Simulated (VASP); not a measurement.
# Tb (P6_3/mmc) in VASP: single point with LDA

Aim: the single point of Tb with LDA.

Everything below comes from runs of VASP 6.6.1. Logs are shortened: lines on timing, memory, paths and dates and some standing lists are left out, and cuts for length are marked.

**1. The cell of the first run**

It takes space group P6_3/mmc (No. 194, hexagonal). Conventional cell: a = 3.648 Å, b = 3.648 Å, c = 5.769 Å, α = 90.00°, β = 90.00°, γ = 120.00°. Within 4.7 Å of Tb (site symmetry -6m2) lie 12 Tb at 3.57 to 3.65 Å.

**2. Single point, LDA, collinear spin, ferromagnetic start**

Input file INCAR:

```
  ALGO = All
  EDIFF = 1E-6
  ENCUT = 690
  GGA = CA
  GGA_COMPAT = False
  ISEARCH = 1
  ISIF = 2
  ISMEAR = -1
  ISPIN = 2
  KPAR = 4
  LASPH = True
  LCHARG = True
  LMAXMIX = 6
  LORBIT = 11
  LREAL = False
  LVHAR = True
  LWAVE = False
  MAGMOM = 6 6
  NBANDS = 30
  NELM = 300
  PREC = Accurate
  SIGMA = 0.05
```

Input file KPOINTS:

```
k-points
0
Gamma
  9 9 5
```

Input file POSCAR:

```
Tb
1.0
    3.6483870132      0.0000000000      0.0000000000
   -1.8241935066      3.1595958362      0.0000000000
    0.0000000000      0.0000000000      5.7685243816
Tb
2
Direct
    0.6666666667      0.3333333333      0.7500000000
    0.3333333333      0.6666666667      0.2500000000
```

Potentials or basis: VASP PAW PBE potentials, release 64 (Tb).

Launch:

```sh
$ cat potpaw_PBE.64/Tb/POTCAR > POTCAR
$ mpirun -np 4 vasp_std > vasp.out
```

OUTCAR:

```text
EDIFF = 1E-6
   ENCUT = 690
   GGA = CA
   ISIF = 2
   ISMEAR = -1
   ISPIN = 2
   LASPH = True
   LORBIT = 11
   LREAL = False
   NELM = 300
   PREC = Accurate

 ion  position               nearest neighbor table
   1  0.667  0.333  0.750-
   2  0.333  0.667  0.250-

  LATTYP: Found a hexagonal cell.
 ALAT       =     3.6483870132
 C/A-ratio  =     1.5811163566

  Lattice vectors:

 A1 = (   3.6483870132,   0.0000000000,   0.0000000000)
 A2 = (  -1.8241935066,   3.1595958362,   0.0000000000)
 A3 = (   0.0000000000,   0.0000000000,   5.7685243816)

Analysis of symmetry for initial positions (statically):
=====================================================================
 Subroutine PRICEL returns:
 Original cell was already a primitive cell.

 Routine SETGRP: Setting up the symmetry group for a
 hexagonal supercell.

 Subroutine GETGRP returns: Found 24 space group operations
 (whereof 12 operations were pure point group operations)
 out of a pool of 24 trial point group operations.

The static configuration has the point symmetry D_3d.
 The point group associated with its full space group is D_6h.

Analysis of symmetry for dynamics (positions and initial velocities):
=====================================================================
 Subroutine PRICEL returns:
 Original cell was already a primitive cell.

 Routine SETGRP: Setting up the symmetry group for a
 hexagonal supercell.

 Subroutine GETGRP returns: Found 24 space group operations
 (whereof 12 operations were pure point group operations)
 out of a pool of 24 trial point group operations.

The dynamic configuration has the point symmetry D_3d.
 The point group associated with its full space group is D_6h.

Analysis of structural, dynamic, and magnetic symmetry:
=====================================================================
 Subroutine PRICEL returns:
 Original cell was already a primitive cell.

 Routine SETGRP: Setting up the symmetry group for a
 hexagonal supercell.

 Subroutine GETGRP returns: Found 24 space group operations
 (whereof 12 operations were pure point group operations)
 out of a pool of 24 trial point group operations.

The overall configuration has the point symmetry D_3d.
 The point group associated with its full space group is D_6h.

 Subroutine INISYM returns: Found 24 space group operations
 (whereof 12 operations are pure point group operations),
 and found     1 'primitive' translations

----------------------------------------------------------------------------------------

                                     Primitive cell

  volume of cell :      66.4963

  direct lattice vectors                    reciprocal lattice vectors
     3.648387013  0.000000000  0.000000000     0.274093729  0.158248088  0.000000000
    -1.824193507  3.159595836  0.000000000     0.000000000  0.316496176  0.000000000
     0.000000000  0.000000000  5.768524382     0.000000000  0.000000000  0.173354559

  length of vectors
     3.648387013  3.648387013  5.768524382     0.316496176  0.316496176  0.173354559

  position of ions in fractional coordinates (direct lattice)
     0.666666667  0.333333333  0.750000000
     0.333333333  0.666666667  0.250000000

  ion indices of the primitive-cell ions
   primitive index   ion index
                 1           1
                 2           2

----------------------------------------------------------------------------------------

 KPOINTS: k-points

Automatic generation of k-mesh.
 Grid dimensions read from file:
 generate k-points for:    9    9    5

 Generating k-lattice:

  Cartesian coordinates                     Fractional coordinates (reciprocal lattice)
     0.030454859  0.017583121  0.000000000     0.111111111  0.000000000  0.000000000
     0.000000000  0.035166242  0.000000000     0.000000000  0.111111111  0.000000000
     0.000000000  0.000000000  0.034670912     0.000000000  0.000000000  0.200000000

  Length of vectors
     0.035166242  0.035166242  0.034670912

  Shift w.r.t. Gamma in fractional coordinates (k-lattice)
     0.000000000  0.000000000  0.000000000

 Subroutine IBZKPT returns following result:
 ===========================================

 Found     36 irreducible k-points:

 Following reciprocal coordinates:
            Coordinates               Weight
  0.000000  0.000000  0.000000      1.000000
  0.111111  0.000000  0.000000      6.000000
  0.222222  0.000000  0.000000      6.000000
  0.333333  0.000000  0.000000      6.000000
  0.444444  0.000000  0.000000      6.000000
  0.111111  0.111111  0.000000      6.000000
[... 16 lines left out ...]
  0.333333  0.222222  0.200000     24.000000
  0.333333  0.333333  0.200000      4.000000
 [... further k-points ...]
   k-points           NKPTS =     36   k-points in BZ     NKDIM =     36   number of bands    NBANDS=     30
   number of dos      NEDOS =    301   number of ions     NIONS =      2
   total plane-waves  NPLWV =  51200
   dimension x,y,z NGX =    32 NGY =   32 NGZ =   50
   dimension x,y,z NGXF=    64 NGYF=   64 NGZF=  100
   ions per type =               2
   NGX,Y,Z   is equivalent  to a cutoff of  14.58, 14.58, 14.41 a.u.
   NGXF,Y,Z  is equivalent  to a cutoff of  29.16, 29.16, 28.82 a.u.
 SYSTEM =  unknown system
   PREC   = accura    normal or accurate (medium, high low for compatibility)
   ISTART =      0    job   : 0-new  1-cont  2-samecut
   ICHARG =      2    charge: 1-file 2-atom 10-const
   ISPIN  =      2    spin polarized calculation?
   LNONCOLLINEAR =      F non collinear calculations
   LSORBIT =      F    spin-orbit coupling
   LASPH  =      T    aspherical Exc in radial PAW
   ENCUT  =  690.0 eV  50.71 Ry    7.12 a.u.   7.81  7.81 12.36*2*pi/ulx,y,z
   NELM   =    300;   NELMIN=  2; NELMDL= -5     # of ELM steps
   EDIFF  = 0.1E-05   stopping-criterion for ELM
   LREAL  =      F    real-space projection
   EDIFFG = 0.1E-04   stopping-criterion for IOM
   NSW    =      0    number of steps for IOM
   IBRION =     -1    ionic relax: 0-MD 1-quasi-New 2-CG
   NFREE  =      0    steps in history (QN), initial steepest desc. (CG)
   ISIF   =      2    stress and relaxation
   ISYM   =      2    0-nonsym 1-usesym 2-fastsym
   POTIM  = 0.5000    time-step for ionic-motion
   TEBEG  =    0.0;   TEEND  =   0.0 temperature during run
   PSTRESS=    0.0 pullay stress
   NELECT =      38.0000    total number of electrons
   NUPDOWN=      -1.0000    fix difference up-down
   EMIN   =  10.00;   EMAX   =-10.00  energy-range for DOS
   EFERMI =   0.00;   METHOD = LEGACY
   ISMEAR =    -1;   SIGMA  =   0.05  broadening in eV -4-tet -1-fermi 0-gaus
   EFERMI_NEDOS =   21; number of points for ismear=-14 and -15
   IALGO  =     58    algorithm
   IMIX   =      4    mixing-type and parameters
     AMIX     =   0.40;   BMIX     =  1.00
     AMIX_MAG =   1.60;   BMIX_MAG =  1.00
  volume/ion in A,a.u.               =      33.25       224.37
  Fermi-wavevector in a.u.,A,eV,Ry     =   1.358533  2.567256 25.111088  1.845613
  Thomas-Fermi vector in A             =   2.485359
   LORBIT       =     11    0 simple, 1 ext, 2 COOP (PROOUT), +10 PAW based schemes
   GGA     = CA    functional components
   LHFCALC =     F    Hartree Fock is set to
   AEXX    =    0.0000 exact exchange contribution
   IVDW    =     0    specifies the selected vdW correction
   LEPSILON=     F    determine dielectric tensor
   LRPA    =     F    only Hartree local field effects (RPA)
 spin polarized calculation
  energy-cutoff  :      690.00
  volume of cell :       66.50
 maximum number of plane-waves:      2772
 NGX is ok and might be reduce to    32

 number of electron      38.0000005 magnetization      11.8381937

 Free energy of the ion-electron system (eV)
  ---------------------------------------------------
  ext. energy  EPLUGINS =         0.00000000
  ---------------------------------------------------
  free energy    TOTEN  =       -19.19906409 eV

  energy without entropy =      -19.03345478  energy(sigma->0) =      -19.11625944

 E-fermi :   2.4031     XC(G=0): -10.2128

 val. band max:        2.4023857835   @ k =   0.3333   0.2222   0.4000
 cond. band min:       2.4075949818   @ k =   0.3333   0.3333   0.0000
 fundamental gap:      0.0052091983
 Fermi energy:         2.4031485784

 spin component 1

 k-point     1 :       0.0000    0.0000    0.0000
  band No.  band energies     occupation
      1     -43.3519      1.00000
      2     -43.2898      1.00000
      3     -20.4840      1.00000
      4     -19.9308      1.00000
      5     -19.9308      1.00000
      6     -19.8278      1.00000
[... 22 lines left out ...]
     29       4.7794      0.00000
     30       5.1064      0.00000
[... 728 lines left out ...]
  band No.  band energies     occupation
      1     -43.2857      1.00000
      2     -43.2857      1.00000
      3     -20.2813      1.00000
      4     -20.2700      1.00000
      5     -20.2700      1.00000
      6     -20.1011      1.00000
[... 22 lines left out ...]
     29       4.8361      0.00000
     30       7.3859      0.00000

 [... further k-points ...]

 spin component 2

 k-point     1 :       0.0000    0.0000    0.0000
  band No.  band energies     occupation
      1     -41.0101      1.00000
      2     -40.9349      1.00000
      3     -18.8374      1.00000
      4     -18.1793      1.00000
      5     -18.1793      1.00000
      6     -18.0599      1.00000
[... 22 lines left out ...]
     29       5.4705      0.00000
     30       5.4748      0.00000
[... 728 lines left out ...]
  band No.  band energies     occupation
      1     -40.9296      1.00000
      2     -40.9296      1.00000
      3     -18.5997      1.00000
      4     -18.5850      1.00000
      5     -18.5850      1.00000
      6     -18.3845      1.00000
[... 22 lines left out ...]
     29       5.4935      0.00000
     30       8.0147      0.00000

 [... further k-points ...]

------------------------ aborting loop because EDIFF is reached ----------------------------------------

  FORCE on cell =-STRESS in cart. coord.  units (eV):
  Direction    XX          YY          ZZ          XY          YZ          ZX
  --------------------------------------------------------------------------------------
  -------------------------------------------------------------------------------------
  Total       -2.2362734     -2.2362734     -2.0929982      0.0000000      0.0000000      0.0000000
  in kB      -53.8813315    -53.8813315    -50.4292226      0.0000000      0.0000000      0.0000000
  external PRESSURE =     -52.7306285 kB  Pullay stress =       0.0000000 kB

 VOLUME and BASIS-vectors are now :
 -----------------------------------------------------------------------------
  energy-cutoff  :      690.00
  volume of cell :       66.50
      direct lattice vectors                 reciprocal lattice vectors
     3.648387013  0.000000000  0.000000000     0.274093729  0.158248088  0.000000000
    -1.824193507  3.159595836  0.000000000     0.000000000  0.316496176  0.000000000
     0.000000000  0.000000000  5.768524382     0.000000000  0.000000000  0.173354559

 POSITION                                       TOTAL-FORCE (eV/Angst)
 -----------------------------------------------------------------------------------
      1.82419      1.05320      4.32639        -0.000000     -0.000000      0.000000
     -0.00000      2.10640      1.44213         0.000000      0.000000      0.000000
 -----------------------------------------------------------------------------------
    total drift:                                0.000000     -0.000000      0.000000

  FREE ENERGIE OF THE ION-ELECTRON SYSTEM (eV)
  ---------------------------------------------------
  free  energy   TOTEN  =       -19.1990640942 eV

  energy  without entropy=      -19.0334347809  energy(sigma->0) =      -19.11624944

 total charge

# of ion       s       p       d       f       tot
--------------------------------------------------
    1        2.084   5.573   0.496   8.141  16.294
    2        2.084   5.573   0.496   8.141  16.294
--------------------------------------------------
tot          4.169  11.145   0.992  16.281  32.587

 magnetization (x)

# of ion       s       p       d       f       tot
--------------------------------------------------
    1        0.002  -0.036   0.081   5.652   5.699
    2        0.002  -0.036   0.081   5.652   5.699
--------------------------------------------------
tot          0.004  -0.071   0.161  11.304  11.398
```

It took 1.7 min on 4 MPI ranks of Intel Xeon 6975P-C (Granite Rapids), shared host; peak memory 0.48 GiB.

What came out:

```
Free energy                                           : -19.1991 eV
Pressure                                              : -5.3 GPa
Net moment                                            : 11.84 μB per cell
Site moments                                          : Tb +5.70 μB
Valence electrons inside the program's atomic spheres : Tb 16.29
```

Levels at points of the mesh, in eV from the Fermi level:
Spin up:
```
           k point  band 23  band 24  band 25  band 26  band 27  band 28
(0.00, 0.00, 0.00)    -3.67    -2.06     1.33     1.73     1.73     1.99
```
Spin down:
```
           k point  band 11  band 12  band 13  band 14  band 15  band 16
(0.00, 0.00, 0.00)    -0.10    -0.08    -0.03     0.05     0.07     0.07
```

Caveat: the magnetic or orbital state may not be the lowest; the cell stands under tension; the PAW data sets were made with another functional, which shifts forces and pressure a little; spin-orbit coupling is left out, which moves the levels of the heavy elements; semilocal functionals describe open f shells poorly, which spoils levels, moments and volumes. The state reached can hang on the start; a lower one may exist.
